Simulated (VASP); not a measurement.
# MoS2 in VASP: notebook

The runs below take MoS2 through single point, with LDA.

Everything below comes from runs of VASP 6.6.1. Logs are shortened: lines on timing, memory, paths and dates and some standing lists are left out, and cuts for length are marked.

## Step 1: The cell of the first run

The cell holds a slab with vacuum, 6 atoms: a = 3.257 Å, b = 3.257 Å, c = 22.165 Å, α = 90.00°, β = 90.00°, γ = 120.00°.

## Step 2: Single point, LDA

File INCAR:

```
ALGO = Normal
EDIFF = 1E-6
ENCUT = 500
GGA_COMPAT = F
ISIF = 2
ISMEAR = 1
LASPH = T
LCHARG = F
LREAL = F
LWAVE = F
NBANDS = 35
NELM = 120
PREC = Accurate
SIGMA = 0.1
```

File KPOINTS:

```
k-points
0
Gamma
  8 8 1
```

File POSCAR:

```
MoS2
1.0
    3.2571775834      0.0000000000      0.0000000000
   -1.6285893031      2.8207991401      0.0000000000
    0.0000000000      0.0000000000     22.1648208716
Mo S
2 4
Direct
    0.6666666667      0.3333333333      0.1488400000
    0.3333333333      0.6666666667      0.8511600000
    0.3333333333      0.6666666667      0.2203750000
    0.6666666667      0.3333333333      0.9227490000
    0.3333333333      0.6666666667      0.0772510000
    0.6666666667      0.3333333333      0.7796250000
```

Potentials or basis: VASP PAW LDA potentials, release 64 (Mo_sv, S).

The run is started by

```bash
$ cat potpaw_LDA.64/Mo_sv/POTCAR potpaw_LDA.64/S/POTCAR > POTCAR
$ mpirun -np 1 vasp_std > vasp.out
```

OUTCAR:

```text
EDIFF = 1E-6
   ENCUT = 500
   ISIF = 2
   ISMEAR = 1
   LASPH = T
   LREAL = F
   NELM = 120
   PREC = Accurate

 ion  position               nearest neighbor table
   1  0.667  0.333  0.149-   3 2.46   3 2.46   3 2.46   5 2.46   5 2.46   5 2.46
   2  0.333  0.667  0.851-   6 2.46   6 2.46   6 2.46   4 2.46   4 2.46   4 2.46
   3  0.333  0.667  0.220-   1 2.46   1 2.46   1 2.46
   4  0.667  0.333  0.923-   2 2.46   2 2.46   2 2.46
   5  0.333  0.667  0.077-   1 2.46   1 2.46   1 2.46
   6  0.667  0.333  0.780-   2 2.46   2 2.46   2 2.46

  LATTYP: Found a hexagonal cell.
 ALAT       =     3.2571775834
 C/A-ratio  =     6.8049163130

  Lattice vectors:

 A1 = (   3.2571775834,   0.0000000000,   0.0000000000)
 A2 = (  -1.6285893031,   2.8207991401,   0.0000000000)
 A3 = (   0.0000000000,   0.0000000000,  22.1648208716)

Analysis of symmetry for initial positions (statically):
=====================================================================
 Subroutine PRICEL returns:
 Original cell was already a primitive cell.

 Routine SETGRP: Setting up the symmetry group for a
 hexagonal supercell.

 Subroutine GETGRP returns: Found 12 space group operations
 (whereof 12 operations were pure point group operations)
 out of a pool of 24 trial point group operations.

The static configuration has the point symmetry D_3d.

Analysis of symmetry for dynamics (positions and initial velocities):
=====================================================================
 Subroutine PRICEL returns:
 Original cell was already a primitive cell.

 Routine SETGRP: Setting up the symmetry group for a
 hexagonal supercell.

 Subroutine GETGRP returns: Found 12 space group operations
 (whereof 12 operations were pure point group operations)
 out of a pool of 24 trial point group operations.

The dynamic configuration has the point symmetry D_3d.

 Subroutine INISYM returns: Found 12 space group operations
 (whereof 12 operations are pure point group operations),
 and found     1 'primitive' translations

----------------------------------------------------------------------------------------

                                     Primitive cell

  volume of cell :     203.6469

  direct lattice vectors                    reciprocal lattice vectors
     3.257177583  0.000000000  0.000000000     0.307014271  0.177254789  0.000000000
    -1.628589303  2.820799140  0.000000000     0.000000000  0.354509467  0.000000000
[... 80 lines left out ...]
   EDIFFG = 0.1E-04   stopping-criterion for IOM
   NSW    =      0    number of steps for IOM
   IBRION =     -1    ionic relax: 0-MD 1-quasi-New 2-CG
   NFREE  =      0    steps in history (QN), initial steepest desc. (CG)
   ISIF   =      2    stress and relaxation
   ISYM   =      2    0-nonsym 1-usesym 2-fastsym
   POTIM  = 0.5000    time-step for ionic-motion
   TEBEG  =    0.0;   TEEND  =   0.0 temperature during run
   PSTRESS=    0.0 pullay stress
   NELECT =      52.0000    total number of electrons
   NUPDOWN=      -1.0000    fix difference up-down
   EMIN   =  10.00;   EMAX   =-10.00  energy-range for DOS
   EFERMI =   0.00;   METHOD = LEGACY
   ISMEAR =     1;   SIGMA  =   0.10  broadening in eV -4-tet -1-fermi 0-gaus
   EFERMI_NEDOS =   21; number of points for ismear=-14 and -15
   IALGO  =     38    algorithm
   IMIX   =      4    mixing-type and parameters
     AMIX     =   0.40;   BMIX     =  1.00
     AMIX_MAG =   1.60;   BMIX_MAG =  1.00
  volume/ion in A,a.u.               =      33.94       229.05
  Fermi-wavevector in a.u.,A,eV,Ry     =   1.038604  1.962677 14.676582  1.078698
  Thomas-Fermi vector in A             =   2.173096
   LORBIT       =      0    0 simple, 1 ext, 2 COOP (PROOUT), +10 PAW based schemes
   GGA     = CA    functional components
   LHFCALC =     F    Hartree Fock is set to
   AEXX    =    0.0000 exact exchange contribution
   IVDW    =     0    specifies the selected vdW correction
   LEPSILON=     F    determine dielectric tensor
   LRPA    =     F    only Hartree local field effects (RPA)
 non-spin polarized calculation
 Methfessel and Paxton  Order N= 1 SIGMA  =   0.10
  energy-cutoff  :      500.00
  volume of cell :      203.65
 maximum number of plane-waves:      5214
 NGX is ok and might be reduce to    24

 number of electron      52.0000002 magnetization

 Free energy of the ion-electron system (eV)
  ---------------------------------------------------
  ext. energy  EPLUGINS =         0.00000000
  ---------------------------------------------------
  free energy    TOTEN  =       -48.27067219 eV

  energy without entropy =      -48.27076305  energy(sigma->0) =      -48.27070247

 E-fermi :   1.0193     XC(G=0):  -6.5766

 val. band max:        0.9351604844   @ k =   0.0000   0.0000   0.0000
 cond. band min:       2.2502275904   @ k =   0.3750   0.2500   0.0000
 fundamental gap:      1.3150671060
 Fermi energy:         1.0193348754

 k-point     1 :       0.0000    0.0000    0.0000
  band No.  band energies     occupation
      1     -59.9947      2.00000
      2     -59.9947      2.00000
      3     -34.2793      2.00000
      4     -34.2793      2.00000
      5     -34.1267      2.00000
      6     -34.1267      2.00000
[... 369 lines left out ...]
     34       4.9579      0.00000
     35       7.1688      0.00000

------------------------ aborting loop because EDIFF is reached ----------------------------------------

  FORCE on cell =-STRESS in cart. coord.  units (eV):
  Direction    XX          YY          ZZ          XY          YZ          ZX
  --------------------------------------------------------------------------------------
  -------------------------------------------------------------------------------------
  Total      -10.2209720    -10.2209764     -8.9648641      0.0000019      0.0000000      0.0000000
  in kB      -80.4127572    -80.4127919    -70.5304196      0.0000146      0.0000000      0.0000000
  external PRESSURE =     -77.1186562 kB  Pullay stress =       0.0000000 kB

 VOLUME and BASIS-vectors are now :
 -----------------------------------------------------------------------------
  energy-cutoff  :      500.00
  volume of cell :      203.65
      direct lattice vectors                 reciprocal lattice vectors
     3.257177583  0.000000000  0.000000000     0.307014271  0.177254789  0.000000000
    -1.628589303  2.820799140  0.000000000     0.000000000  0.354509467  0.000000000
     0.000000000  0.000000000 22.164820872     0.000000000  0.000000000  0.045116539

 POSITION                                       TOTAL-FORCE (eV/Angst)
 -----------------------------------------------------------------------------------
      1.62859      0.94027      3.29901        -0.000000     -0.000000     -0.008112
     -0.00000      1.88053     18.86581         0.000000      0.000000      0.008112
     -0.00000      1.88053      4.88457        -0.000000      0.000000     -1.348929
      1.62859      0.94027     20.45257         0.000000      0.000000     -1.262253
     -0.00000      1.88053      1.71225        -0.000000     -0.000000      1.262253
      1.62859      0.94027     17.28025         0.000000     -0.000000      1.348929
 -----------------------------------------------------------------------------------
    total drift:                                0.000000     -0.000000      0.000000

  FREE ENERGIE OF THE ION-ELECTRON SYSTEM (eV)
  ---------------------------------------------------
  free  energy   TOTEN  =       -48.2706721895 eV

  energy  without entropy=      -48.2707630459  energy(sigma->0) =      -48.27070247
```

Run time: 93 s. Hardware: 1 thread of Intel Xeon (Emerald Rapids), shared host; peak memory 0.26 GiB.

Results:

* Free energy: -48.2707 eV
* Largest force: 1.349 eV/Å
* Band gap on the k mesh: 1.31 eV (least direct gap 1.77 eV)

Forces in eV/Å, atoms in the order of the input:
```
Mo   0.000  0.000 -0.008
Mo   0.000  0.000  0.008
S    0.000  0.000 -1.349
S    0.000  0.000 -1.262
S    0.000  0.000  1.262
S    0.000  0.000  1.349
```

Caveat: there is no dipole correction, which matters where the two faces differ.

## Step 3: Single point, LDA

This run uses another cell than the first one.

File INCAR:

```
PREC = Accurate
ENCUT = 500
EDIFF = 1E-6
ISMEAR = 1
SIGMA = 0.1
LREAL = F
LASPH = T
NELM = 120
ALGO = Normal
ISIF = 2
LWAVE = F
LCHARG = F
GGA = CA
NBANDS = 35
GGA_COMPAT = F
```

File KPOINTS:

```
regular mesh
0
Gamma
  8 8 1
```

Changes to POSCAR since step 2:

```diff
@@ -2,5 +2,5 @@
 1.0
-    3.2571775834      0.0000000000      0.0000000000
-   -1.6285893031      2.8207991401      0.0000000000
-    0.0000000000      0.0000000000     22.1648208716
+    3.2264476610      0.0000000000      0.0000000000
+   -1.6132243371      2.7941862408      0.0000000000
+    0.0000000000      0.0000000000     21.9557063211
 Mo S
```

Potentials or basis: VASP PAW LDA potentials, release 64 (Mo_sv, S).

The run is started by

```bash
$ cat potpaw_LDA.64/Mo_sv/POTCAR potpaw_LDA.64/S/POTCAR > POTCAR
$ mpirun -np 1 vasp_std > vasp.out
```

OUTCAR:

```text
PREC = Accurate
   ENCUT = 500
   EDIFF = 1E-6
   ISMEAR = 1
   LREAL = F
   LASPH = T
   NELM = 120
   ISIF = 2
   GGA = CA

 ion  position               nearest neighbor table
   1  0.667  0.333  0.149-   3 2.44   3 2.44   3 2.44   5 2.44   5 2.44   5 2.44
   2  0.333  0.667  0.851-   6 2.44   6 2.44   6 2.44   4 2.44   4 2.44   4 2.44
   3  0.333  0.667  0.220-   1 2.44   1 2.44   1 2.44
   4  0.667  0.333  0.923-   2 2.44   2 2.44   2 2.44
   5  0.333  0.667  0.077-   1 2.44   1 2.44   1 2.44
   6  0.667  0.333  0.780-   2 2.44   2 2.44   2 2.44

  LATTYP: Found a hexagonal cell.
 ALAT       =     3.2264476610
 C/A-ratio  =     6.8049163129

  Lattice vectors:

 A1 = (   3.2264476610,   0.0000000000,   0.0000000000)
 A2 = (  -1.6132243371,   2.7941862408,   0.0000000000)
 A3 = (   0.0000000000,   0.0000000000,  21.9557063211)

Analysis of symmetry for initial positions (statically):
=====================================================================
 Subroutine PRICEL returns:
 Original cell was already a primitive cell.

[... 166 lines left out ...]
 cond. band min:       2.5051403467   @ k =   0.3750   0.2500   0.0000
 fundamental gap:      1.3589132939
 Fermi energy:         1.2304057820

 k-point     1 :       0.0000    0.0000    0.0000
  band No.  band energies     occupation
      1     -59.7623      2.00000
      2     -59.7623      2.00000
      3     -34.0705      2.00000
      4     -34.0705      2.00000
      5     -33.8930      2.00000
      6     -33.8930      2.00000
[... 369 lines left out ...]
     34       5.3406      0.00000
     35       7.4356      0.00000

------------------------ aborting loop because EDIFF is reached ----------------------------------------

  FORCE on cell =-STRESS in cart. coord.  units (eV):
  Direction    XX          YY          ZZ          XY          YZ          ZX
  --------------------------------------------------------------------------------------
  -------------------------------------------------------------------------------------
  Total       -7.9232755     -7.9232789     -6.4245653      0.0000014     -0.0000000      0.0000000
  in kB      -64.1339447    -64.1339724    -52.0028257      0.0000116     -0.0000000      0.0000000
  external PRESSURE =     -60.0902476 kB  Pullay stress =       0.0000000 kB

 VOLUME and BASIS-vectors are now :
 -----------------------------------------------------------------------------
  energy-cutoff  :      500.00
  volume of cell :      197.94
      direct lattice vectors                 reciprocal lattice vectors
     3.226447661  0.000000000  0.000000000     0.309938392  0.178943032  0.000000000
    -1.613224337  2.794186241  0.000000000     0.000000000  0.357885951  0.000000000
     0.000000000  0.000000000 21.955706321     0.000000000  0.000000000  0.045546246

 POSITION                                       TOTAL-FORCE (eV/Angst)
 -----------------------------------------------------------------------------------
      1.61322      0.93140      3.26789        -0.000000      0.000000     -0.008502
     -0.00000      1.86279     18.68782         0.000000      0.000000      0.008502
     -0.00000      1.86279      4.83849        -0.000000      0.000000     -0.959225
      1.61322      0.93140     20.25961        -0.000000      0.000000     -0.874570
     -0.00000      1.86279      1.69610         0.000000     -0.000000      0.874570
      1.61322      0.93140     17.11722         0.000000     -0.000000      0.959225
 -----------------------------------------------------------------------------------
    total drift:                                0.000000     -0.000000      0.000000

  FREE ENERGIE OF THE ION-ELECTRON SYSTEM (eV)
  ---------------------------------------------------
  free  energy   TOTEN  =       -48.5144757669 eV

  energy  without entropy=      -48.5145665440  energy(sigma->0) =      -48.51450603
```

It took 1.9 min on 1 thread of Intel Xeon (Emerald Rapids), shared host; peak memory 0.25 GiB.

What came out:

| Quantity | Value |
| --- | --- |
| Free energy | -48.5145 eV |
| Largest force | 0.959 eV/Å |
| Band gap on the k mesh | 1.36 eV (least direct gap 1.84 eV) |

Forces on the atoms (eV/Å):
```
Mo   0.000  0.000 -0.009
Mo   0.000  0.000  0.009
S    0.000  0.000 -0.959
S    0.000  0.000 -0.875
S    0.000  0.000  0.875
S    0.000  0.000  0.959
```

Caveat: there is no dipole correction, which matters where the two faces differ.

## Step 4: Single point, LDA

This run uses another cell than the first one.

File INCAR:

```
SYSTEM = MoS2
ALGO = Normal
EDIFF = 1E-6
ENCUT = 500
GGA = CA
GGA_COMPAT = .FALSE.
ISIF = 2
ISMEAR = 1
LASPH = .TRUE.
LCHARG = .FALSE.
LREAL = .FALSE.
LWAVE = .FALSE.
NBANDS = 35
NELM = 120
PREC = Accurate
SIGMA = 0.1
```

File KPOINTS:

```
k-points
0
G
  8 8 1
  0 0 0
```

Changes to POSCAR since step 3:

```diff
@@ -2,5 +2,5 @@
 1.0
-    3.2264476610      0.0000000000      0.0000000000
-   -1.6132243371      2.7941862408      0.0000000000
-    0.0000000000      0.0000000000     21.9557063211
+    3.1631675976      0.0000000000      0.0000000000
+   -1.5815842955      2.7393840866      0.0000000000
+    0.0000000000      0.0000000000     21.5250907855
 Mo S
```

The run is started by

```bash
$ cat potpaw_LDA.64/Mo_sv/POTCAR potpaw_LDA.64/S/POTCAR > POTCAR
$ mpirun -np 1 vasp_std > vasp.out
```

It took 2.1 min on 1 thread of Intel Xeon 8481C, shared host; peak memory 0.25 GiB.

The run converged. Its results:

| Item | Value |
| --- | --- |
| Free energy | -48.7913 eV |
| Largest force | 0.051 eV/Å |
| Band gap on the k mesh | 1.45 eV (least direct gap 2.00 eV) |

Forces on the atoms (eV/Å):
```
Mo   0.000  0.000 -0.008
Mo   0.000  0.000  0.008
S    0.000  0.000 -0.027
S    0.000  0.000  0.051
S    0.000  0.000 -0.051
S    0.000  0.000  0.027
```

Levels at points of the mesh, in eV from the valence-band top:
```
           k point  band 24  band 25  band 26  band 27  band 28  band 29
(0.00, 0.00, 0.00)    -1.74    -0.55     0.00     2.42     2.42     2.43
(0.50, 0.00, 0.00)    -1.35    -1.05    -1.02     1.88     1.90     2.37
```

Caveat: there is no dipole correction, which matters where the two faces differ.

## Step 5: The runs side by side

```csv
cell,gap on the mesh (eV),largest force (eV/Å)
"a = 3.257, b = 3.257, c = 22.165 Å, angles 90.0, 90.0, 120.0°, 6 atoms",1.31,1.35
"a = 3.226, b = 3.226, c = 21.956 Å, angles 90.0, 90.0, 120.0°, 6 atoms",1.36,0.96
"a = 3.163, b = 3.163, c = 21.525 Å, angles 90.0, 90.0, 120.0°, 6 atoms",1.45,0.05
```

Alike in all rows: task single point; level LDA; potentials or basis VASP PAW LDA potentials, release 64 (Mo_sv, S); no spin polarisation; k mesh 8 × 8 × 1; cutoff (eV) 500; smearing methfessel-paxton 0.1 eV.

Caveats: there is no dipole correction, which matters where the two faces differ.

Absolute energies hang on the potentials; compare differences alone.
